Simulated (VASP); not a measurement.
# Ag in VASP: relaxation of the atoms with PBEsol

Aim: the relaxation of the atoms of Ag with PBEsol.

All numbers are computed with VASP 6.6.1; they aren't measurements. Logs are shortened: lines on timing, memory, paths and dates and some standing lists are left out, and cuts for length are marked.

## 1. The cell of the first run

The cell holds a slab with vacuum, 5 atoms: a = 2.867 Å, b = 2.867 Å, c = 24.381 Å, α = 90.00°, β = 90.00°, γ = 120.00°.

## 2. Relaxation of the atoms, PBEsol

File INCAR:

```
SYSTEM = Ag
  PREC = Accurate
  ENCUT = 520
  EDIFF = 1E-7
  ISMEAR = 0
  SIGMA = 0.1
  LREAL = .FALSE.
  LASPH = .TRUE.
  NELM = 100
  ALGO = Normal
  ISIF = 2
  LWAVE = .FALSE.
  LCHARG = .FALSE.
  LDIPOL = .TRUE.
  IDIPOL = 3
  DIPOL = 0.5 0.5 0.500
  GGA = PS
  IBRION = 2
  NSW = 80
  EDIFFG = -0.02
```

File KPOINTS:

```
Automatic mesh
0
G
  12 12 1
  0 0 0
```

File POSCAR:

```
Ag
1.0
    2.8670626747      0.0000000000      0.0000000000
   -1.4335313374      2.4829491106      0.0000000000
    0.0000000000      0.0000000000     24.3814298743
Ag
5
Direct
    0.3333333333      0.6666666667      0.3076111630
    0.6666666667      0.3333333333      0.4038055815
    0.3333333333      0.6666666667      0.5000000000
    0.6666666667      0.3333333333      0.5961944185
    0.3333333333      0.6666666667      0.6923888370
```

Potentials or basis: VASP PAW PBE potentials, release 64 (Ag).

The run is started by

```bash
> cat potpaw_PBE.64/Ag/POTCAR > POTCAR
> mpirun -np 1 vasp_std > vasp.out
```

OUTCAR:

```text
SYSTEM = Ag
   PREC = Accurate
   ENCUT = 520
   EDIFF = 1E-7
   ISMEAR = 0
   LREAL = .FALSE.
   LASPH = .TRUE.
   NELM = 100
   ISIF = 2
   GGA = PS
   IBRION = 2
   NSW = 80
   EDIFFG = -0.02

 ion  position               nearest neighbor table
   1  0.333  0.667  0.308-   2 2.87   2 2.87   2 2.87
   2  0.667  0.333  0.404-   3 2.87   1 2.87   3 2.87   1 2.87   3 2.87   1 2.87
   3  0.333  0.667  0.500-   2 2.87   4 2.87   2 2.87   4 2.87   2 2.87   4 2.87
   4  0.667  0.333  0.596-   3 2.87   5 2.87   3 2.87   5 2.87   3 2.87   5 2.87
   5  0.333  0.667  0.692-   4 2.87   4 2.87   4 2.87

  LATTYP: Found a hexagonal cell.
 ALAT       =     2.8670626747
 C/A-ratio  =     8.5039751971

  Lattice vectors:

 A1 = (   2.8670626747,   0.0000000000,   0.0000000000)
 A2 = (  -1.4335313374,   2.4829491106,   0.0000000000)
 A3 = (   0.0000000000,   0.0000000000,  24.3814298743)

Analysis of symmetry for initial positions (statically):
=====================================================================
 Subroutine PRICEL returns:
 Original cell was already a primitive cell.

 Routine SETGRP: Setting up the symmetry group for a
 hexagonal supercell.

 Subroutine GETGRP returns: Found 12 space group operations
 (whereof 12 operations were pure point group operations)
 out of a pool of 24 trial point group operations.

The static configuration has the point symmetry D_3h.

Analysis of symmetry for dynamics (positions and initial velocities):
=====================================================================
 Subroutine PRICEL returns:
 Original cell was already a primitive cell.

 Routine SETGRP: Setting up the symmetry group for a
 hexagonal supercell.

 Subroutine GETGRP returns: Found 12 space group operations
 (whereof 12 operations were pure point group operations)
 out of a pool of 24 trial point group operations.

The dynamic configuration has the point symmetry D_3h.

 Subroutine INISYM returns: Found 12 space group operations
 (whereof 12 operations are pure point group operations),
 and found     1 'primitive' translations

----------------------------------------------------------------------------------------

                                     Primitive cell

  volume of cell :     173.5658

  direct lattice vectors                    reciprocal lattice vectors
     2.867062675  0.000000000  0.000000000     0.348789027  0.201373438  0.000000000
    -1.433531337  2.482949111  0.000000000     0.000000000  0.402746877  0.000000000
     0.000000000  0.000000000 24.381429874     0.000000000  0.000000000  0.041014822

  length of vectors
     2.867062675  2.867062675 24.381429874     0.402746877  0.402746877  0.041014822

  position of ions in fractional coordinates (direct lattice)
     0.333333333  0.666666667  0.307611163
     0.666666667  0.333333333  0.403805582
     0.333333333  0.666666667  0.500000000
     0.666666667  0.333333333  0.596194418
     0.333333333  0.666666667  0.692388837

  ion indices of the primitive-cell ions
   primitive index   ion index
                 1           1
                 2           2
                 3           3
                 4           4
                 5           5

----------------------------------------------------------------------------------------

 KPOINTS: Automatic mesh

Automatic generation of k-mesh.
 Grid dimensions read from file:
 generate k-points for:   12   12    1

 Generating k-lattice:

  Cartesian coordinates                     Fractional coordinates (reciprocal lattice)
     0.029065752  0.016781120  0.000000000     0.083333333 -0.000000000  0.000000000
     0.000000000  0.033562240  0.000000000     0.000000000  0.083333333  0.000000000
     0.000000000  0.000000000  0.041014822     0.000000000  0.000000000  1.000000000

  Length of vectors
     0.033562240  0.033562240  0.041014822

  Shift w.r.t. Gamma in fractional coordinates (k-lattice)
     0.000000000  0.000000000  0.000000000

 Subroutine IBZKPT returns following result:
 ===========================================

 Found     19 irreducible k-points:

 Following reciprocal coordinates:
            Coordinates               Weight
  0.000000  0.000000  0.000000      1.000000
  0.083333  0.000000  0.000000      6.000000
  0.166667  0.000000  0.000000      6.000000
  0.250000 -0.000000  0.000000      6.000000
  0.333333 -0.000000  0.000000      6.000000
  0.416667  0.000000  0.000000      6.000000
[... 11 lines left out ...]
  0.333333  0.250000  0.000000     12.000000
  0.333333  0.333333  0.000000      2.000000
   k-points           NKPTS =     19   k-points in BZ     NKDIM =     19   number of bands    NBANDS=     33
   number of dos      NEDOS =    301   number of ions     NIONS =      5
   total plane-waves  NPLWV = 110592
   dimension x,y,z NGX =    24 NGY =   24 NGZ =  192
   dimension x,y,z NGXF=    48 NGYF=   48 NGZF=  384
   ions per type =               5
   NGX,Y,Z   is equivalent  to a cutoff of  13.92, 13.92, 13.09 a.u.
   NGXF,Y,Z  is equivalent  to a cutoff of  27.83, 27.83, 26.18 a.u.
 SYSTEM =  Ag
   PREC   = accura    normal or accurate (medium, high low for compatibility)
   ISTART =      0    job   : 0-new  1-cont  2-samecut
   ICHARG =      2    charge: 1-file 2-atom 10-const
   ISPIN  =      1    spin polarized calculation?
   LNONCOLLINEAR =      F non collinear calculations
   LSORBIT =      F    spin-orbit coupling
   LASPH  =      T    aspherical Exc in radial PAW
   ENCUT  =  520.0 eV  38.22 Ry    6.18 a.u.   5.33  5.33 45.33*2*pi/ulx,y,z
   NELM   =    100;   NELMIN=  2; NELMDL= -5     # of ELM steps
   EDIFF  = 0.1E-06   stopping-criterion for ELM
   LREAL  =      F    real-space projection
   EDIFFG = -.2E-01   stopping-criterion for IOM
   NSW    =     80    number of steps for IOM
   IBRION =      2    ionic relax: 0-MD 1-quasi-New 2-CG
   NFREE  =      1    steps in history (QN), initial steepest desc. (CG)
   ISIF   =      2    stress and relaxation
   ISYM   =      2    0-nonsym 1-usesym 2-fastsym
   POTIM  = 0.5000    time-step for ionic-motion
   TEBEG  =    0.0;   TEEND  =   0.0 temperature during run
   PSTRESS=    0.0 pullay stress
   NELECT =      55.0000    total number of electrons
   NUPDOWN=      -1.0000    fix difference up-down
   EMIN   =  10.00;   EMAX   =-10.00  energy-range for DOS
   EFERMI =   0.00;   METHOD = LEGACY
   ISMEAR =     0;   SIGMA  =   0.10  broadening in eV -4-tet -1-fermi 0-gaus
   EFERMI_NEDOS =   21; number of points for ismear=-14 and -15
   IALGO  =     38    algorithm
   IMIX   =      4    mixing-type and parameters
     AMIX     =   0.40;   BMIX     =  1.00
     AMIX_MAG =   1.60;   BMIX_MAG =  1.00
  volume/ion in A,a.u.               =      34.71       234.26
  Fermi-wavevector in a.u.,A,eV,Ry     =   1.116112  2.109145 16.948851  1.245705
  Thomas-Fermi vector in A             =   2.252723
   LORBIT       =      0    0 simple, 1 ext, 2 COOP (PROOUT), +10 PAW based schemes
   GGA     = PS    functional components
   LHFCALC =     F    Hartree Fock is set to
   AEXX    =    0.0000 exact exchange contribution
   IVDW    =     0    specifies the selected vdW correction
   LEPSILON=     F    determine dielectric tensor
   LRPA    =     F    only Hartree local field effects (RPA)
 conjugate gradient relaxation of ions
 non-spin polarized calculation
 Gauss-broadening in eV      SIGMA  =   0.10
  energy-cutoff  :      520.00
  volume of cell :      173.57
 maximum number of plane-waves:      4723
 NGX is ok and might be reduce to    24

 dipolmoment           0.000000      0.000000      0.000000 electrons x Angstroem

--------------------------------------- Ionic step        1  -------------------------------------------

 number of electron      54.9999979 magnetization

 Free energy of the ion-electron system (eV)
  ---------------------------------------------------
  ext. energy  EPLUGINS =         0.00000000
  ---------------------------------------------------
  free energy    TOTEN  =       -15.60483614 eV

  energy without entropy =      -15.59574768  energy(sigma->0) =      -15.60029191

------------------------ aborting loop because EDIFF is reached ----------------------------------------

  FORCE on cell =-STRESS in cart. coord.  units (eV):
  Direction    XX          YY          ZZ          XY          YZ          ZX
  --------------------------------------------------------------------------------------
  -------------------------------------------------------------------------------------
  Total       -1.2943950     -1.2943950     -0.3578020      0.0000000      0.0000000      0.0000000
  in kB      -11.9484960    -11.9484960     -3.3028522      0.0000000      0.0000000      0.0000000
  external PRESSURE =      -9.0666147 kB  Pullay stress =       0.0000000 kB
[... 141 lines left out ...]
  energy  without entropy=      -15.5970066061  energy(sigma->0) =      -15.60131521

--------------------------------------- Ionic step        5  -------------------------------------------

 number of electron      54.9999988 magnetization

 dipolmoment           0.000000      0.000000     -0.000000 electrons x Angstroem

 Free energy of the ion-electron system (eV)
  ---------------------------------------------------
  ext. energy  EPLUGINS =         0.00000000
  ---------------------------------------------------
  free energy    TOTEN  =       -15.60589872 eV

  energy without entropy =      -15.59724385  energy(sigma->0) =      -15.60157128

 E-fermi :   1.7328     XC(G=0):  -6.6832

 val. band max:        1.6579016826   @ k =   0.2500   0.0833   0.0000
 cond. band min:       1.7531530447   @ k =   0.4167   0.0000   0.0000
 fundamental gap:      0.0952513621
 Fermi energy:         1.7327565423

 k-point     1 :       0.0000    0.0000    0.0000
  band No.  band energies     occupation
      1      -5.9620      2.00000
      2      -5.2993      2.00000
      3      -4.7015      2.00000
      4      -4.5404      2.00000
      5      -4.5263      2.00000
      6      -3.0879      2.00000
[... 673 lines left out ...]
     32       6.3158      0.00000
     33       7.3770      0.00000

------------------------ aborting loop because EDIFF is reached ----------------------------------------

 vacuum level on the upper side and lower side of the slab       (xc-potential included)        -0.008        -0.008

  FORCE on cell =-STRESS in cart. coord.  units (eV):
  Direction    XX          YY          ZZ          XY          YZ          ZX
  --------------------------------------------------------------------------------------
  -------------------------------------------------------------------------------------
  Total       -1.2291320     -1.2291320     -0.1862243      0.0000000      0.0000000     -0.0000000
  in kB      -11.3460559    -11.3460559     -1.7190271      0.0000000      0.0000000     -0.0000000
  external PRESSURE =      -8.1370463 kB  Pullay stress =       0.0000000 kB

 VOLUME and BASIS-vectors are now :
 -----------------------------------------------------------------------------
  energy-cutoff  :      520.00
  volume of cell :      173.57
      direct lattice vectors                 reciprocal lattice vectors
     2.867062675  0.000000000  0.000000000     0.348789027  0.201373438  0.000000000
    -1.433531337  2.482949111  0.000000000     0.000000000  0.402746877  0.000000000
     0.000000000  0.000000000 24.381429874     0.000000000  0.000000000  0.041014822
[... 11 lines left out ...]
  FREE ENERGIE OF THE ION-ELECTRON SYSTEM (eV)
  ---------------------------------------------------
  free  energy   TOTEN  =       -15.6058987173 eV

  energy  without entropy=      -15.5972438460  energy(sigma->0) =      -15.60157128

 reached required accuracy - stopping structural energy minimisation

 vacuum level on the upper side and lower side of the slab         6.316         6.316
```

Run time: 6.9 min. Hardware: 1 thread of Intel Xeon 8481C, shared host; peak memory 0.37 GiB.

Results:

| Quantity | Value |
| --- | --- |
| Free energy | -15.6059 eV |
| Energy gained by relaxing | 0.2 meV/atom |
| Ionic steps | 5 |
| Largest force after relaxing | 0.016 eV/Å |
| Band gap on the k mesh | zero (an odd number of electrons rules out a gap without spin polarisation) |

Forces on the atoms (eV/Å):
```
Ag   0.000  0.000  0.016
Ag   0.000  0.000 -0.001
Ag   0.000  0.000  0.000
Ag   0.000  0.000  0.001
Ag   0.000  0.000 -0.016
```

The path:
```tsv
step	energy change (eV)	largest force (eV/Å)	pressure (GPa)
1	0.0000	0.0635	-0.91
2	-0.0003	0.0447	-0.90
3	-0.0007	0.0301	-0.90
4	-0.0008	0.0268	-0.88
5	-0.0011	0.0156	-0.81
```

Final structure:
```
CELL_PARAMETERS angstrom
2.86706 0.00000 0.00000
-1.43353 2.48295 0.00000
0.00000 0.00000 24.38143
ATOMIC_POSITIONS crystal
Ag 0.33333 0.66667 0.30798
Ag 0.66667 0.33333 0.40439
Ag 0.33333 0.66667 0.50000
Ag 0.66667 0.33333 0.59561
Ag 0.33333 0.66667 0.69202
```

Levels at points of the mesh, in eV from the Fermi level:
| k point | band 24 | band 25 | band 26 | band 27 | band 28 | band 29 | band 30 | band 31 | band 32 | band 33 |
| --- | --- | --- | --- | --- | --- | --- | --- | --- | --- | --- |
| (0.00, 0.00, 0.00) | -3.28 | -3.11 | -3.11 | -3.02 | -3.02 | -2.83 | -0.75 | 0.11 | 4.14 | 4.61 |
| (0.50, 0.00, 0.00) | -2.67 | -2.67 | 0.17 | 0.41 | 1.02 | 1.46 | 1.63 | 4.50 | 4.69 | 5.30 |

Caveat: the PAW data sets were made with another functional, which shifts forces and pressure a little.

The gap in the log of VASP goes by the Fermi energy; the results here count the filled bands.